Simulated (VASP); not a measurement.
# LiTc12 (a cell with a defect) in VASP: notebook

Runs on LiTc12 (a cell with a defect). Level: PBE. Tasks: single point.

Program: VASP 6.6.1. These are calculated values, not measurements. Logs are shortened: lines on timing, memory, paths and dates and some standing lists are left out, and cuts for length are marked.

## 1. The cell of the first run

The cell holds a defect, 13 atoms: a = 5.480 Å, b = 8.220 Å, c = 4.395 Å, α = 90.00°, β = 90.00°, γ = 120.00°.

## 2. Single point, PBE

Input file INCAR:

```
SYSTEM = LiTc12
  ALGO = Normal
  EDIFF = 1E-6
  ENCUT = 650
  GGA = PE
  GGA_COMPAT = .FALSE.
  ISIF = 2
  ISMEAR = 0
  LASPH = .TRUE.
  LCHARG = .FALSE.
  LREAL = .FALSE.
  LWAVE = .FALSE.
  NBANDS = 92
  NELM = 120
  PREC = Accurate
  SIGMA = 0.05
```

Input file KPOINTS:

```
k-points
0
G
  4 3 4
  0 0 0
```

Input file POSCAR:

```
LiTc12
1.0
    5.4800000000      0.0000000000      0.0000000000
   -4.1100000000      7.1187290000      0.0000000000
    0.0000000000      0.0000000000      4.3949600000
Tc Li
12 1
Direct
    0.0060193576      0.0111309196      0.0034236944
    0.1540680114      0.2186967645      0.5197264594
    0.0190213206      0.3410075029      0.0116681380
    0.1913737088      0.5723775972      0.5053392977
    0.0057556888      0.6588572202      0.0207048528
    0.0441796586      0.8294916129      0.5419362178
    0.5047013754      0.0032626611     -0.0488084078
    0.7464583117      0.2770663134      0.5156800062
    0.5086272144      0.3347688892     -0.0005811202
    0.6287261938      0.5409232463      0.4867070463
    0.5089351074      0.6775451067     -0.0110308171
    0.6481447856      0.9104288139      0.4775433679
    0.3720241516      0.0682871900      0.3903819375
```

Potentials or basis: VASP PAW PBE potentials, release 64 (Tc_pv, Li_sv).

On the command line:

```
cat potpaw_PBE.64/Tc_pv/POTCAR potpaw_PBE.64/Li_sv/POTCAR > POTCAR
mpirun -np 1 vasp_std > vasp.out
```

OUTCAR:

```text
SYSTEM = LiTc12
   EDIFF = 1E-6
   ENCUT = 650
   GGA = PE
   ISIF = 2
   ISMEAR = 0
   LASPH = .TRUE.
   LREAL = .FALSE.
   NELM = 120
   PREC = Accurate

 ion  position               nearest neighbor table
   1  0.006  0.011  0.003-  13 2.49   6 2.59   2 2.59   3 2.68  12 2.69   2 2.71   9 2.71   7 2.73
                            11 2.73   7 2.78   6 2.86  12 2.87   5 2.90
   2  0.154  0.219  0.520-  13 2.18   8 2.51   1 2.59  10 2.63   3 2.64  12 2.67   9 2.70   3 2.70
                             1 2.71   4 2.81   9 2.84   6 2.95   8 3.04
   3  0.019  0.341  0.012-   8 2.54   8 2.57   2 2.64   5 2.65   1 2.68   2 2.70   9 2.71   4 2.72
                            11 2.73   4 2.77   9 2.77   7 2.81
   4  0.191  0.572  0.505-   8 2.43  10 2.54  11 2.61   5 2.61   6 2.62  12 2.65   5 2.72   3 2.72
                            11 2.72   3 2.77   2 2.81  10 2.96
   5  0.006  0.659  0.021-   6 2.48   4 2.61   6 2.64   3 2.65  11 2.69   9 2.70   4 2.72  10 2.72
                             7 2.80  11 2.81   1 2.90  10 2.95
   6  0.044  0.829  0.542-  13 2.00  10 2.34   5 2.48  12 2.58   1 2.59   4 2.62   5 2.64   7 2.84
                             1 2.86   2 2.95  12 3.05  11 3.22   7 3.40
   7  0.505  0.003  0.951-  13 2.22  12 2.48  12 2.67  11 2.69  13 2.70   9 2.72   1 2.73   8 2.74
                             1 2.78   5 2.80   3 2.81   6 2.84   8 3.16   6 3.40
   8  0.746  0.277  0.516-  13 1.98   4 2.43   2 2.51   3 2.54  10 2.56   3 2.57   9 2.66   7 2.74
                             9 2.77  12 2.79   2 3.04   7 3.16
   9  0.509  0.335  0.999-  13 2.58  10 2.60   8 2.66  10 2.70   5 2.70   2 2.70   1 2.71   3 2.71
                             7 2.72   3 2.77   8 2.77  11 2.82   2 2.84
  10  0.629  0.541  0.487-   6 2.34   4 2.54   8 2.56   9 2.60   2 2.63  11 2.69   9 2.70  11 2.70
                             5 2.72   5 2.95   4 2.96  12 2.99
  11  0.509  0.678  0.989-   4 2.61  10 2.69   5 2.69   7 2.69  10 2.70  12 2.72   4 2.72   3 2.73
                             1 2.73  12 2.80   5 2.81   9 2.82   6 3.22
  12  0.648  0.910  0.478-  13 2.47   7 2.48   6 2.58   4 2.65   2 2.67   7 2.67   1 2.69  11 2.72
                             8 2.79  11 2.80   1 2.87  10 2.99   6 3.05
  13  0.372  0.068  0.390-   8 1.98   6 2.00   2 2.18   7 2.22  12 2.47   1 2.49   9 2.58   7 2.70

  LATTYP: Found a simple monoclinic cell.
 ALAT       =     5.4800000000
 B/A-ratio  =     0.8020000000
 C/A-ratio  =     1.3228756879
 COS(beta)  =    -0.1889822319

  Lattice vectors:

 A1 = (   5.4800000000,   0.0000000000,   0.0000000000)
 A2 = (   0.0000000000,   0.0000000000,   4.3949600000)
 A3 = (  -1.3700000000,  -7.1187290000,   0.0000000000)

Analysis of symmetry for initial positions (statically):
=====================================================================
 Subroutine PRICEL returns:
 Original cell was already a primitive cell.

 Routine SETGRP: Setting up the symmetry group for a
 simple monoclinic supercell.

 Subroutine GETGRP returns: Found  1 space group operations
 (whereof  1 operations were pure point group operations)
 out of a pool of  4 trial point group operations.

The static configuration has the point symmetry C_1 .

Analysis of symmetry for dynamics (positions and initial velocities):
=====================================================================
 Subroutine PRICEL returns:
 Original cell was already a primitive cell.

 Routine SETGRP: Setting up the symmetry group for a
 simple monoclinic supercell.

 Subroutine GETGRP returns: Found  1 space group operations
 (whereof  1 operations were pure point group operations)
 out of a pool of  4 trial point group operations.

The dynamic configuration has the point symmetry C_1 .

 Subroutine INISYM returns: Found  1 space group operations
 (whereof  1 operations are pure point group operations),
 and found     1 'primitive' translations

----------------------------------------------------------------------------------------

                                     Primitive cell

  volume of cell :     171.4502
[... 41 lines left out ...]
  energy-cutoff  :      650.00
  volume of cell :      171.45
 maximum number of plane-waves:      6470
 NGX is ok and might be reduce to    48

 number of electron     158.9999998 magnetization

 Free energy of the ion-electron system (eV)
  ---------------------------------------------------
  ext. energy  EPLUGINS =         0.00000000
  ---------------------------------------------------
  free energy    TOTEN  =      -121.23386323 eV

  energy without entropy =     -121.21938304  energy(sigma->0) =     -121.22662314

 E-fermi :  13.2458     XC(G=0): -13.8852

 val. band max:       13.2446255371   @ k =   0.0000   0.0000   0.5000
 cond. band min:      13.2568945166   @ k =   0.2500   0.0000   0.5000
 fundamental gap:      0.0122689795
 Fermi energy:        13.2457624365

 k-point     1 :       0.0000    0.0000    0.0000
  band No.  band energies     occupation
      1     -32.4521      2.00000
      2     -26.6612      2.00000
      3     -26.5471      2.00000
      4     -26.4069      2.00000
      5     -26.3553      2.00000
      6     -26.2499      2.00000
[... 83 lines left out ...]
     90      15.0141      0.00000
     91      15.3620      0.00000

 k-point     2 :       0.2500    0.0000    0.0000
  band No.  band energies     occupation
      1     -32.4515      2.00000
      2     -26.6476      2.00000
      3     -26.5021      2.00000
      4     -26.3934      2.00000
      5     -26.2900      2.00000
      6     -26.2337      2.00000
[... 2057 lines left out ...]
     90      15.0271      0.00000
     91      15.1949      0.00000

 k-point    24 :       0.2500    0.3333    0.5000
  band No.  band energies     occupation
      1     -32.4540      2.00000
      2     -26.7356      2.00000
      3     -26.5268      2.00000
      4     -26.4580      2.00000
      5     -26.3780      2.00000
      6     -26.2706      2.00000
[... 83 lines left out ...]
     90      15.1589      0.00000
     91      15.2479      0.00000

 [... further k-points ...]

 [bands above 91 left out]

------------------------ aborting loop because EDIFF is reached ----------------------------------------

  FORCE on cell =-STRESS in cart. coord.  units (eV):
  Direction    XX          YY          ZZ          XY          YZ          ZX
  --------------------------------------------------------------------------------------
  -------------------------------------------------------------------------------------
  Total       25.4130206     30.4839315     17.8787315      3.3696631      1.7744517     -1.5949616
  in kB      237.4810309    284.8679652    167.0741803     31.4890179     16.5819965    -14.9046871
  external PRESSURE =     229.8077255 kB  Pullay stress =       0.0000000 kB

 VOLUME and BASIS-vectors are now :
 -----------------------------------------------------------------------------
  energy-cutoff  :      650.00
  volume of cell :      171.45
      direct lattice vectors                 reciprocal lattice vectors
     5.480000000  0.000000000  0.000000000     0.182481752  0.105355886  0.000000000
    -4.110000000  7.118729000  0.000000000     0.000000000  0.140474514  0.000000000
     0.000000000  0.000000000  4.394960000     0.000000000  0.000000000  0.227533356

 POSITION                                       TOTAL-FORCE (eV/Angst)
 -----------------------------------------------------------------------------------
     -0.01276      0.07924      0.01505        -0.111083      0.002006      0.069741
     -0.05455      1.55684      2.28418         0.024772      0.025820      0.194703
     -1.29730      2.42754      0.05128        -0.016946      0.004076      0.132904
     -1.30374      4.07460      2.22095        -0.040338     -0.029790      0.083122
     -2.67636      4.69023      0.09100         0.010253      0.026623      0.189639
     -3.16711      5.90493      2.38179         0.008524      0.016177      0.362518
      2.75235      0.02323      4.18045         0.033627     -0.002367     -0.303098
      2.95185      1.97236      2.26639         0.027879     -0.027159      0.162015
      1.41138      2.38313      4.39241         0.018079      0.062898      0.033170
      1.22222      3.85069      2.13906         0.029525      0.026579     -0.050203
      0.00425      4.82326      4.34648         0.007810     -0.028683     -0.028319
     -0.19003      6.48110      2.09878         0.022128     -0.039060     -0.113582
      1.75803      0.48612      1.71571        -0.014233     -0.037119     -0.732610
 -----------------------------------------------------------------------------------
    total drift:                               -0.000112      0.000234     -0.000003

  FREE ENERGIE OF THE ION-ELECTRON SYSTEM (eV)
  ---------------------------------------------------
  free  energy   TOTEN  =      -121.2338632315 eV

  energy  without entropy=     -121.2193830408  energy(sigma->0) =     -121.22662314
```

Wall time 10 min (1 thread of Intel Xeon Platinum 8488C (Sapphire Rapids), shared host); peak memory 0.59 GiB.

Results:

- Free energy: -121.2339 eV
- Pressure: 23.0 GPa
- Largest force: 0.734 eV/Å
- Band gap on the k mesh: zero (an odd number of electrons rules out a gap without spin polarisation)

Forces in eV/Å, atoms in the order of the input:
```
Tc  -0.111  0.002  0.070
Tc   0.025  0.026  0.195
Tc  -0.017  0.004  0.133
Tc  -0.040 -0.030  0.083
Tc   0.010  0.027  0.190
Tc   0.009  0.016  0.363
Tc   0.034 -0.002 -0.303
Tc   0.028 -0.027  0.162
Tc   0.018  0.063  0.033
Tc   0.030  0.027 -0.050
Tc   0.008 -0.029 -0.028
Tc   0.022 -0.039 -0.114
Li  -0.014 -0.037 -0.733
```

Stress tensor (GPa, compression positive):
```
23.75  3.15 -1.49
 3.15 28.49  1.66
-1.49  1.66 16.71
```

## 3. Single point, PBE

Input file INCAR:

```
PREC = Accurate ; ENCUT = 650
EDIFF = 1E-6 ; ISMEAR = 0
SIGMA = 0.05 ; LREAL = F
LASPH = T ; NELM = 120
ALGO = Normal ; ISIF = 2
LWAVE = F ; LCHARG = F
GGA = PE ; NBANDS = 92
GGA_COMPAT = F
```

Input file KPOINTS:

```
regular mesh
0
Gamma
  4 3 4
```

Input file POSCAR:

```
LiTc12
1.0
    5.4800000000      0.0000000000      0.0000000000
   -4.1100000000      7.1187290000      0.0000000000
    0.0000000000      0.0000000000      4.3949600000
Tc Li
12 1
Direct
   -0.0132297851      0.0016722086     -0.0103825746
    0.1614156153      0.2236244700      0.5281099259
    0.0077280387      0.3367602559      0.0170283689
    0.1774798515      0.5652089018      0.5126952236
    0.0024121772      0.6644281585      0.0193546699
    0.0976520876      0.8496735864      0.5401892167
    0.5103313736     -0.0046783632     -0.0682540910
    0.7222277677      0.2584625711      0.5329083769
    0.5082031717      0.3456258835     -0.0017376722
    0.6435986083      0.5497845191      0.4949485320
    0.4982185563      0.6687648877     -0.0093689135
    0.6566298405      0.8998884492      0.4756466498
    0.3659353230      0.0827018419      0.2936497716
```

Potentials or basis: VASP PAW PBE potentials, release 64 (Tc_pv, Li_sv).

On the command line:

```
cat potpaw_PBE.64/Tc_pv/POTCAR potpaw_PBE.64/Li_sv/POTCAR > POTCAR
mpirun -np 1 vasp_std > vasp.out
```

Run time: 24 min. Hardware: 1 thread of Intel Xeon Platinum 8259CL at 2.50GHz (Skylake/Cascade Lake), shared host; peak memory 0.6 GiB.

The run converged. Its results:

| Item | Value |
| --- | --- |
| Free energy | -121.6031 eV |
| Pressure | 21.5 GPa |
| Largest force | 0.378 eV/Å |
| Band gap on the k mesh | zero (an odd number of electrons rules out a gap without spin polarisation) |

Forces on the atoms (eV/Å):
```
Tc  -0.082 -0.064 -0.053
Tc  -0.012  0.045  0.080
Tc  -0.044 -0.024  0.041
Tc  -0.044 -0.049  0.055
Tc  -0.034  0.037  0.012
Tc   0.178  0.082  0.057
Tc   0.092 -0.063 -0.089
Tc  -0.017 -0.091  0.119
Tc  -0.043  0.095  0.010
Tc   0.036  0.069  0.054
Tc  -0.020 -0.055  0.040
Tc   0.082 -0.068  0.030
Li  -0.094  0.086 -0.356
```

Stress tensor (GPa, compression positive):
```
20.12  2.48 -2.47
 2.48 23.32  1.63
-2.47  1.63 20.99
```

Levels at points of the mesh, in eV from the Fermi level:
| k point | band 76 | band 77 | band 78 | band 79 | band 80 | band 81 | band 82 | band 83 |
| --- | --- | --- | --- | --- | --- | --- | --- | --- |
| (0.00, 0.00, 0.00) | -0.73 | -0.70 | -0.54 | -0.48 | -0.09 | 0.06 | 0.48 | 1.04 |
| (0.50, 0.00, 0.00) | -0.81 | -0.53 | -0.35 | -0.20 | -0.10 | 0.08 | 0.26 | 0.40 |
| (0.00, 0.00, 0.50) | -0.24 | -0.04 | 0.09 | 0.16 | 0.23 | 0.33 | 0.50 | 0.65 |
| (0.50, 0.00, 0.50) | -0.61 | -0.55 | -0.45 | -0.34 | -0.14 | -0.02 | 0.11 | 0.36 |

## 4. Single point, PBE

Input file INCAR:

```
SYSTEM = LiTc12
  PREC = Accurate
  ENCUT = 650
  EDIFF = 1E-6
  ISMEAR = 0
  SIGMA = 0.05
  LREAL = .FALSE.
  LASPH = .TRUE.
  NELM = 120
  ALGO = Normal
  ISIF = 2
  LWAVE = .FALSE.
  LCHARG = .FALSE.
  GGA = PE
  NBANDS = 92
  GGA_COMPAT = .FALSE.
```

Input file KPOINTS:

```
regular mesh
0
G
  4 3 4
  0 0 0
```

Input file POSCAR:

```
LiTc12
1.0
    5.4800000000      0.0000000000      0.0000000000
   -4.1100000000      7.1187290000      0.0000000000
    0.0000000000      0.0000000000      4.3949600000
Tc Li
12 1
Direct
   -0.0134603528      0.0022124736      0.0105245554
    0.1612280334      0.2242356747      0.4719526458
    0.0075030821      0.3373318467     -0.0169482771
    0.1772833808      0.5657761378      0.4873593844
    0.0022022106      0.6650472296     -0.0192060906
    0.0977139493      0.8503446332      0.4600173835
    0.5101660537     -0.0041316364      0.0682458998
    0.7219593123      0.2589744602      0.4671018621
    0.5080159160      0.3462557712      0.0018532592
    0.6434903646      0.5503971285      0.5050644374
    0.4979938512      0.6693217286      0.0094210186
    0.6565044938      0.9004398117      0.5243604037
    0.3657310604      0.0834185428      0.7066533029
```

On the command line:

```
cat potpaw_PBE.64/Tc_pv/POTCAR potpaw_PBE.64/Li_sv/POTCAR > POTCAR
mpirun -np 1 vasp_std > vasp.out
```

Wall time 26 min (1 thread of Oxide Virtual Turin-like, shared host); peak memory 0.55 GiB.

It converged, with:

- Free energy: -121.6042 eV
- Pressure: 21.5 GPa
- Largest force: 0.377 eV/Å
- Band gap on the k mesh: zero (an odd number of electrons rules out a gap without spin polarisation)

Forces on the atoms (eV/Å):
```
Tc  -0.082 -0.064  0.053
Tc  -0.012  0.045 -0.080
Tc  -0.044 -0.024 -0.040
Tc  -0.044 -0.049 -0.055
Tc  -0.034  0.037 -0.011
Tc   0.179  0.082 -0.057
Tc   0.092 -0.063  0.088
Tc  -0.017 -0.091 -0.119
Tc  -0.043  0.095 -0.009
Tc   0.036  0.068 -0.055
Tc  -0.020 -0.055 -0.040
Tc   0.083 -0.068 -0.030
Li  -0.094  0.086  0.355
```

Stress tensor (GPa, compression positive):
```
20.11  2.48  2.46
 2.48 23.31 -1.63
 2.46 -1.63 20.99
```

Levels at points of the mesh, in eV from the Fermi level:
| k point | band 76 | band 77 | band 78 | band 79 | band 80 | band 81 | band 82 | band 83 |
| --- | --- | --- | --- | --- | --- | --- | --- | --- |
| (0.00, 0.00, 0.00) | -0.73 | -0.70 | -0.54 | -0.48 | -0.09 | 0.06 | 0.48 | 1.04 |
| (0.50, 0.00, 0.00) | -0.81 | -0.53 | -0.35 | -0.20 | -0.10 | 0.08 | 0.26 | 0.40 |
| (0.00, 0.00, 0.50) | -0.24 | -0.04 | 0.09 | 0.16 | 0.23 | 0.33 | 0.50 | 0.65 |
| (0.50, 0.00, 0.50) | -0.61 | -0.56 | -0.45 | -0.34 | -0.14 | -0.02 | 0.11 | 0.36 |

## 5. Single point, PBE

Input file INCAR:

```
PREC     = Accurate       # precision mode
ENCUT    = 650            # plane-wave cutoff, eV
EDIFF    = 1E-6           # SCF threshold, eV
ISMEAR   = 0              # smearing method
SIGMA    = 0.05           # smearing width, eV
LREAL    = F              # projectors in reciprocal space
LASPH    = T              # aspherical terms in the spheres
NELM     = 120            # most SCF steps
ALGO     = Normal         # electronic algorithm
ISIF     = 2              # what is computed and relaxed
LWAVE    = F              # write WAVECAR
LCHARG   = T              # write CHGCAR
GGA      = PE             # functional
LELF     = T              # ELF
LVHAR    = T            
NBANDS   = 92             # bands
GGA_COMPAT= F
```

Input file KPOINTS:

```
regular mesh
0
Gamma
  4 3 4
```

Input file POSCAR:

```
LiTc12
1.0
    5.4800000000      0.0000000000      0.0000000000
   -4.1100000000      7.1187290000      0.0000000000
    0.0000000000      0.0000000000      4.3949600000
Tc Li
12 1
Direct
   -0.0033029132      0.0145187434     -0.0039677267
    0.1603676953      0.2210109417      0.4730862169
    0.0168248222      0.3431944101     -0.0219608370
    0.1850860355      0.5695609427      0.4832043978
    0.0128490644      0.6630454678     -0.0410502030
    0.0536314104      0.8376696177      0.4274168593
    0.5101376288      0.0050509016      0.0752236653
    0.7332920977      0.2670218237      0.4781413255
    0.5129674485      0.3411378632     -0.0023074158
    0.6367539780      0.5441318247      0.5108888363
    0.5090462521      0.6747611828      0.0069861842
    0.6478215810      0.9044944680      0.5342237472
    0.3614239954      0.0620991472      0.6686117735
```

On the command line:

```
cat potpaw_PBE.64/Tc_pv/POTCAR potpaw_PBE.64/Li_sv/POTCAR > POTCAR
mpirun -np 1 vasp_std > vasp.out
```

Run time: 30 min. Hardware: 1 thread of Oxide Virtual Turin-like, shared host; peak memory 0.55 GiB.

Results (log left out):

```yaml
Free_energy: -121.5493 eV
Pressure: 22.8 GPa
Largest_force: 0.391 eV/Å
Band_gap_on_the_k_mesh: zero (an odd number of electrons rules out a gap without spin polarisation)
```

Forces on the atoms (eV/Å):
```
Tc  -0.110  0.019 -0.002
Tc   0.016  0.031 -0.105
Tc  -0.016  0.015 -0.064
Tc  -0.011 -0.033 -0.062
Tc   0.012  0.024 -0.098
Tc   0.040  0.003 -0.258
Tc   0.059 -0.003  0.195
Tc   0.007 -0.027 -0.066
Tc   0.009  0.055 -0.013
Tc   0.013  0.009  0.023
Tc  -0.004 -0.026  0.015
Tc   0.004 -0.022  0.048
Li  -0.018 -0.044  0.389
```

Stress tensor (GPa, compression positive):
```
21.06  2.10  2.34
 2.10 26.14 -1.76
 2.34 -1.76 21.27
```

Levels at points of the mesh, in eV from the Fermi level:
| k point | band 77 | band 78 | band 79 | band 80 | band 81 | band 82 | band 83 | band 84 |
| --- | --- | --- | --- | --- | --- | --- | --- | --- |
| (0.00, 0.00, 0.00) | -0.65 | -0.56 | -0.37 | -0.08 | 0.05 | 0.35 | 0.71 | 0.95 |
| (0.50, 0.00, 0.00) | -0.63 | -0.38 | -0.20 | -0.01 | 0.11 | 0.33 | 0.43 | 0.53 |
| (0.00, 0.00, 0.50) | -0.09 | -0.02 | 0.15 | 0.21 | 0.36 | 0.49 | 0.65 | 0.86 |
| (0.50, 0.00, 0.50) | -0.57 | -0.48 | -0.23 | -0.08 | -0.05 | 0.07 | 0.42 | 0.58 |

## 6. Summary

| cell | gap on the mesh (eV) | pressure (GPa) | largest force (eV/Å) |
| --- | --- | --- | --- |
| as given, atomic positions A | none | 23.0 | 0.73 |
| as given, atomic positions B | none | 21.5 | 0.38 |
| as given, atomic positions C | none | 21.5 | 0.38 |
| as given, atomic positions D | none | 22.8 | 0.39 |

Alike in all rows: task single point; level PBE; potentials or basis VASP PAW PBE potentials, release 64 (Tc_pv, Li_sv); no spin polarisation; k mesh 4 × 3 × 4; cutoff (eV) 650; smearing gaussian 0.05 eV.

Absolute energies hang on the potentials; compare differences alone.

The gap in the log of VASP goes by the Fermi energy; the results here count the filled bands.